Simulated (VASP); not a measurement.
# PH3Ru16 in VASP: single point with PBE+D3(BJ)

Aim: the single point of PH3Ru16 with PBE+D3(BJ).

Program: VASP 6.6.1. These are calculated values, not measurements. Logs are shortened: lines on timing, memory, paths and dates and some standing lists are left out, and cuts for length are marked.

## 1. The cell of the first run

The cell holds a slab with vacuum, 20 atoms: a = 5.400 Å, b = 5.400 Å, c = 22.915 Å, α = 90.00°, β = 90.00°, γ = 60.00°.

## 2. Single point, PBE+D3(BJ)

Input file INCAR:

```
SYSTEM = PH3Ru16
PREC     = Accurate       ! precision mode
ENCUT    = 400            ! plane-wave cutoff, eV
EDIFF    = 1E-6           ! SCF threshold, eV
ISMEAR   = 1              ! smearing method
SIGMA    = 0.1            ! smearing width, eV
LREAL    = .FALSE.        ! projectors in reciprocal space
LASPH    = .TRUE.         ! aspherical terms in the spheres
NELM     = 120            ! most SCF steps
ALGO     = Normal         ! electronic algorithm
ISIF     = 2              ! what is computed and relaxed
LWAVE    = .FALSE.        ! write WAVECAR
LCHARG   = .FALSE.        ! write CHGCAR
GGA      = PE             ! functional
IVDW     = 12             ! dispersion correction
NBANDS   = 132            ! bands
GGA_COMPAT= .FALSE.      
NELMDL   = -8
```

Input file KPOINTS:

```
regular mesh
0
G
  2 2 1
  0 0 0
```

Input file POSCAR:

```
PH3Ru16
1.0
    5.4000000000      0.0000000000      0.0000000000
    2.7000000000      4.6765371804      0.0000000000
    0.0000000000      0.0000000000     22.9152000000
Ru P H
16 1 3
Direct
    0.8333333300      0.3333333300      0.1090978900
    0.3333333300      0.3333333300      0.1090978900
    0.8333333300      0.8333333300      0.1090978900
    0.3333333300      0.8333333300      0.1090978900
    0.0000000000      0.0000000000      0.2024158600
    0.5000000000      0.0000000000      0.2024158600
    0.0000000000      0.5000000000      0.2024158600
    0.5000000000      0.5000000000      0.2024158600
    0.8319853600      0.3331513800      0.2946148700
    0.3350887200      0.3330607700      0.2946182300
    0.8335750700      0.8327721600      0.2941834800
    0.3329303100      0.8338231600      0.2949659800
    0.0016169100     -0.0003678900      0.3899282600
    0.4987592600     -0.0003779400      0.3899110300
    0.0017111700      0.4968431100      0.3844167200
    0.5043535700      0.4916155400      0.3853028200
    0.2634591100     -0.0268085300      0.4702571200
    0.3837523200      0.7322950200      0.5086523000
    0.1547264900      0.1909864200      0.5138524000
   -0.2504165200      0.0007520500      0.4397498200
```

Potentials or basis: VASP PAW PBE potentials, release 64 (Ru_pv, P, H).

Run with:

```console
> cat potpaw_PBE.64/Ru_pv/POTCAR potpaw_PBE.64/P/POTCAR potpaw_PBE.64/H/POTCAR > POTCAR
> mpirun -np 1 vasp_std > vasp.out
```

OUTCAR:

```text
SYSTEM = PH3Ru16
   PREC = Accurate
   ENCUT = 400
   EDIFF = 1E-6
   ISMEAR = 1
   LREAL = .FALSE.
   LASPH = .TRUE.
   NELM = 120
   ISIF = 2
   GGA = PE
   IVDW = 12
   NELMDL = -8
 IVDW          = 12

 ion  position               nearest neighbor table
   1  0.833  0.333  0.109-   5 2.65   8 2.65   7 2.65   3 2.70   3 2.70   4 2.70   4 2.70   2 2.70
                             2 2.70
   2  0.333  0.333  0.109-   6 2.65   7 2.65   8 2.65   4 2.70   3 2.70   4 2.70   3 2.70   1 2.70
                             1 2.70
   3  0.833  0.833  0.109-   7 2.65   6 2.65   5 2.65   1 2.70   1 2.70   2 2.70   2 2.70   4 2.70
                             4 2.70
   4  0.333  0.833  0.109-   8 2.65   5 2.65   6 2.65   2 2.70   1 2.70   2 2.70   1 2.70   3 2.70
                             3 2.70
   5  0.000  0.000  0.202-  11 2.62   9 2.63  12 2.63   1 2.65   4 2.65   3 2.65   7 2.70   7 2.70
                             8 2.70   8 2.70   6 2.70   6 2.70
   6  0.500  0.000  0.202-  11 2.62  10 2.62  12 2.63   2 2.65   3 2.65   4 2.65   8 2.70   7 2.70
                             8 2.70   7 2.70   5 2.70   5 2.70
   7  0.000  0.500  0.202-  11 2.62   9 2.63  10 2.63   3 2.65   2 2.65   1 2.65   5 2.70   5 2.70
                             6 2.70   6 2.70   8 2.70   8 2.70
   8  0.500  0.500  0.202-  10 2.62   9 2.62  12 2.63   4 2.65   1 2.65   2 2.65   6 2.70   5 2.70
                             6 2.70   5 2.70   7 2.70   7 2.70
   9  0.832  0.333  0.295-  15 2.58  16 2.58   8 2.62   5 2.63   7 2.63  10 2.68  13 2.68  11 2.70
                            12 2.70  12 2.70  11 2.70  10 2.72
  10  0.335  0.333  0.295-  15 2.58  16 2.58   8 2.62   6 2.62   7 2.63  14 2.68   9 2.68  11 2.70
                            12 2.70  12 2.70  11 2.70   9 2.72
  11  0.834  0.833  0.294-  15 2.60   7 2.62   6 2.62   5 2.62  14 2.70  13 2.70  10 2.70   9 2.70
                            12 2.70  12 2.70   9 2.70  10 2.70
  12  0.333  0.834  0.295-  16 2.62   5 2.63   6 2.63   8 2.63  13 2.67  14 2.67  10 2.70   9 2.70
                            11 2.70  11 2.70   9 2.70  10 2.70
  13  0.002  1.000  0.390-  20 1.77  17 2.28  12 2.67  16 2.67   9 2.68  14 2.68  15 2.69  11 2.70
                            14 2.72  15 2.72  16 2.73
  14  0.499  1.000  0.390-  20 1.77  17 2.28  12 2.67  16 2.67  10 2.68  13 2.68  15 2.69  11 2.70
                            13 2.72  15 2.72  16 2.73
  15  0.002  0.497  0.384-  10 2.58   9 2.58  11 2.60  14 2.69  13 2.69  16 2.70  16 2.70  13 2.72
                            14 2.72  17 3.14
  16  0.504  0.492  0.385-   9 2.58  10 2.58  12 2.62  13 2.67  14 2.67  15 2.70  15 2.70  14 2.73
                            13 2.73  17 2.98
  17  0.263  0.973  0.470-  19 1.43  18 1.43  14 2.28  13 2.28  16 2.98  15 3.14
  18  0.384  0.732  0.509-  17 1.43
  19  0.155  0.191  0.514-  17 1.43
  20  0.750  0.001  0.440-  14 1.77  13 1.77

  LATTYP: Found a hexagonal cell.
 ALAT       =     5.4000000000
 C/A-ratio  =     4.2435555556

  Lattice vectors:

 A1 = (  -2.7000000000,  -4.6765371804,   0.0000000000)
 A2 = (   5.4000000000,   0.0000000000,   0.0000000000)
 A3 = (   0.0000000000,   0.0000000000,  22.9152000000)

Analysis of symmetry for initial positions (statically):
=====================================================================
 Subroutine PRICEL returns:
 Original cell was already a primitive cell.

 Routine SETGRP: Setting up the symmetry group for a
 hexagonal supercell.

 Subroutine GETGRP returns: Found  1 space group operations
 (whereof  1 operations were pure point group operations)
 out of a pool of 24 trial point group operations.

The static configuration has the point symmetry C_1 .

Analysis of symmetry for dynamics (positions and initial velocities):
=====================================================================
 Subroutine PRICEL returns:
 Original cell was already a primitive cell.

 Routine SETGRP: Setting up the symmetry group for a
 hexagonal supercell.

 Subroutine GETGRP returns: Found  1 space group operations
 (whereof  1 operations were pure point group operations)
 out of a pool of 24 trial point group operations.

The dynamic configuration has the point symmetry C_1 .

 Subroutine INISYM returns: Found  1 space group operations
 (whereof  1 operations are pure point group operations),
 and found     1 'primitive' translations

----------------------------------------------------------------------------------------

                                     Primitive cell

[... 56 lines left out ...]

 KPOINTS: regular mesh

Automatic generation of k-mesh.
 Grid dimensions read from file:
 generate k-points for:    2    2    1

 Generating k-lattice:

  Cartesian coordinates                     Fractional coordinates (reciprocal lattice)
     0.092592593 -0.053458358  0.000000000     0.500000000  0.000000000  0.000000000
     0.000000000  0.106916717  0.000000000     0.000000000  0.500000000  0.000000000
     0.000000000  0.000000000  0.043639157     0.000000000  0.000000000  1.000000000

  Length of vectors
     0.106916717  0.106916717  0.043639157

  Shift w.r.t. Gamma in fractional coordinates (k-lattice)
     0.000000000  0.000000000  0.000000000

 Subroutine IBZKPT returns following result:
 ===========================================

 Found      4 irreducible k-points:

 Following reciprocal coordinates:
            Coordinates               Weight
  0.000000  0.000000  0.000000      1.000000
  0.500000  0.000000  0.000000      1.000000
  0.500000  0.500000  0.000000      1.000000
  0.000000  0.500000  0.000000      1.000000
   k-points           NKPTS =      4   k-points in BZ     NKDIM =      4   number of bands    NBANDS=    132
   number of dos      NEDOS =    301   number of ions     NIONS =     20
   total plane-waves  NPLWV = 194400
   dimension x,y,z NGX =    36 NGY =   36 NGZ =  150
   dimension x,y,z NGXF=    72 NGYF=   72 NGZF=  300
   ions per type =              16   1   3
   NGX,Y,Z   is equivalent  to a cutoff of  11.08, 11.08, 10.88 a.u.
   NGXF,Y,Z  is equivalent  to a cutoff of  22.17, 22.17, 21.76 a.u.
 SYSTEM =  PH3Ru16
   PREC   = accura    normal or accurate (medium, high low for compatibility)
   ISTART =      0    job   : 0-new  1-cont  2-samecut
   ICHARG =      2    charge: 1-file 2-atom 10-const
   ISPIN  =      1    spin polarized calculation?
   LNONCOLLINEAR =      F non collinear calculations
   LSORBIT =      F    spin-orbit coupling
   LASPH  =      T    aspherical Exc in radial PAW
   ENCUT  =  400.0 eV  29.40 Ry    5.42 a.u.   8.81  8.81 37.37*2*pi/ulx,y,z
   NELM   =    120;   NELMIN=  2; NELMDL= -8     # of ELM steps
   EDIFF  = 0.1E-05   stopping-criterion for ELM
   LREAL  =      F    real-space projection
   EDIFFG = 0.1E-04   stopping-criterion for IOM
   NSW    =      0    number of steps for IOM
   IBRION =     -1    ionic relax: 0-MD 1-quasi-New 2-CG
   NFREE  =      0    steps in history (QN), initial steepest desc. (CG)
   ISIF   =      2    stress and relaxation
   ISYM   =      2    0-nonsym 1-usesym 2-fastsym
   POTIM  = 0.5000    time-step for ionic-motion
   TEBEG  =    0.0;   TEEND  =   0.0 temperature during run
   PSTRESS=    0.0 pullay stress
   NELECT =     232.0000    total number of electrons
   NUPDOWN=      -1.0000    fix difference up-down
   EMIN   =  10.00;   EMAX   =-10.00  energy-range for DOS
   EFERMI =   0.00;   METHOD = LEGACY
   ISMEAR =     1;   SIGMA  =   0.10  broadening in eV -4-tet -1-fermi 0-gaus
   EFERMI_NEDOS =   21; number of points for ismear=-14 and -15
   IALGO  =     38    algorithm
   IMIX   =      4    mixing-type and parameters
     AMIX     =   0.40;   BMIX     =  1.00
     AMIX_MAG =   1.60;   BMIX_MAG =  1.00
  volume/ion in A,a.u.               =      28.93       195.26
  Fermi-wavevector in a.u.,A,eV,Ry     =   1.207138  2.281160 19.826164  1.457182
  Thomas-Fermi vector in A             =   2.342784
   LORBIT       =      0    0 simple, 1 ext, 2 COOP (PROOUT), +10 PAW based schemes
   GGA     = PE    functional components
   LHFCALC =     F    Hartree Fock is set to
   AEXX    =    0.0000 exact exchange contribution
   IVDW    =    12    specifies the selected vdW correction
   LEPSILON=     F    determine dielectric tensor
   LRPA    =     F    only Hartree local field effects (RPA)
 non-spin polarized calculation
 Methfessel and Paxton  Order N= 1 SIGMA  =   0.10
  energy-cutoff  :      400.00
  volume of cell :      578.68
 maximum number of plane-waves:     10544
 NGX is ok and might be reduce to    36

 number of electron     231.9999950 magnetization

 Free energy of the ion-electron system (eV)
  ---------------------------------------------------
  ext. energy  EPLUGINS =         0.00000000
  ---------------------------------------------------
  free energy    TOTEN  =      -157.77340776 eV

  energy without entropy =     -157.75375408  energy(sigma->0) =     -157.76685653

 E-fermi :   2.5413     XC(G=0):  -6.6377

 val. band max:        2.5386268700   @ k =   0.0000   0.5000   0.0000
 cond. band min:       2.5453780210   @ k =   0.0000   0.0000   0.0000
 fundamental gap:      0.0067511510
 Fermi energy:         2.5412590259

 k-point     1 :       0.0000    0.0000    0.0000
  band No.  band energies     occupation
      1     -41.0766      2.00000
      2     -41.0221      2.00000
      3     -40.9980      2.00000
      4     -40.9950      2.00000
      5     -40.9452      2.00000
      6     -40.9414      2.00000
[... 513 lines left out ...]
    127       3.4429     -0.00000
    128       3.5272     -0.00000
 [bands above 128 left out]

------------------------ aborting loop because EDIFF is reached ----------------------------------------

 Edisp (eV)   -8.08483

 E8    (eV) :    -3.7487

  FORCE on cell =-STRESS in cart. coord.  units (eV):
  Direction    XX          YY          ZZ          XY          YZ          ZX
  --------------------------------------------------------------------------------------
  -------------------------------------------------------------------------------------
  Total      -9.10587    -9.69088   -12.14803    -0.00589    -0.09316    -0.00373
  in kB     -25.21102   -26.83070   -33.63369    -0.01632    -0.25792    -0.01033
  external pressure =      -28.56 kB  Pullay stress =        0.00 kB

 VOLUME and BASIS-vectors are now :
 -----------------------------------------------------------------------------
  energy-cutoff  :      400.00
  volume of cell :      578.68
      direct lattice vectors                 reciprocal lattice vectors
     5.400000000  0.000000000  0.000000000     0.185185185 -0.106916717  0.000000000
     2.700000000  4.676537180  0.000000000     0.000000000  0.213833433  0.000000000
     0.000000000  0.000000000 22.915200000     0.000000000  0.000000000  0.043639157

 POSITION                                       TOTAL-FORCE (eV/Angst)
 -----------------------------------------------------------------------------------
      5.40000      1.55885      2.50000         0.020523      0.130581      1.172272
      2.70000      1.55885      2.50000        -0.021021      0.130793      1.172833
      6.75000      3.89711      2.50000         0.000697     -0.053741      0.783072
      4.05000      3.89711      2.50000        -0.001192     -0.091648      0.707639
      0.00000      0.00000      4.63840         0.182394     -0.006305     -0.907122
      2.70000      0.00000      4.63840        -0.185954     -0.008238     -0.906781
[... 12 lines left out ...]
      1.35119      0.89316     11.77503        -0.000335     -0.000528      0.042148
      4.04978      0.00352     10.07696         0.000075      0.058493      0.033496
 -----------------------------------------------------------------------------------
    total drift:                               -0.000016     -0.000815      0.005155

  FREE ENERGIE OF THE ION-ELECTRON SYSTEM (eV)
  ---------------------------------------------------
  free  energy   TOTEN  =      -165.8582425573 eV

  energy  without entropy=     -165.8385888729  energy(sigma->0) =     -165.85169133
```

It took 14 min on 1 thread of Oxide Virtual Turin-like, shared host; peak memory 0.51 GiB.

What came out:

```
Free energy                : -165.8582 eV
Largest force              : 1.335 eV/Å
Band gap on the k mesh     : zero (bands 116 and 117 overlap by 1.01 eV)
Dispersion energy per atom : -0.404 eV
```

Forces on the atoms (eV/Å):
```
Ru   0.021  0.131  1.172
Ru  -0.021  0.131  1.173
Ru   0.001 -0.054  0.783
Ru  -0.001 -0.092  0.708
Ru   0.182 -0.006 -0.907
Ru  -0.186 -0.008 -0.907
Ru   0.001 -0.134 -1.328
Ru   0.000 -0.015 -0.998
Ru  -0.177  0.184  0.435
Ru   0.169  0.190  0.436
Ru   0.004 -0.165  0.353
Ru   0.013 -0.030  0.405
Ru  -0.090  0.110 -0.626
Ru   0.095  0.108 -0.622
Ru  -0.005 -0.238 -0.068
Ru  -0.004 -0.294 -0.001
P   -0.001  0.144 -0.090
H    0.001 -0.019  0.006
H    0.000 -0.001  0.042
H    0.000  0.058  0.033
```

Levels at points of the mesh, in eV from the Fermi level:
```tsv
k point	band 116	band 117	band 118	band 119	band 120	band 121	band 122	band 123
(0.00, 0.00, 0.00)	0.89	0.93	0.97	1.18	1.19	1.25	1.36	1.42
(0.50, 0.00, 0.00)	-0.43	-0.10	-0.07	-0.02	0.05	0.11	0.16	0.19
(0.50, 0.50, 0.00)	-0.43	-0.10	-0.07	-0.02	0.05	0.10	0.16	0.19
(0.00, 0.50, 0.00)	-0.44	-0.12	-0.07	-0.01	0.00	0.06	0.12	0.15
```

Caveat: the k points lie up to 0.67 Å⁻¹ apart, too coarse for converged energies and pressures of a metal; there is no dipole correction, which matters where the two faces differ.
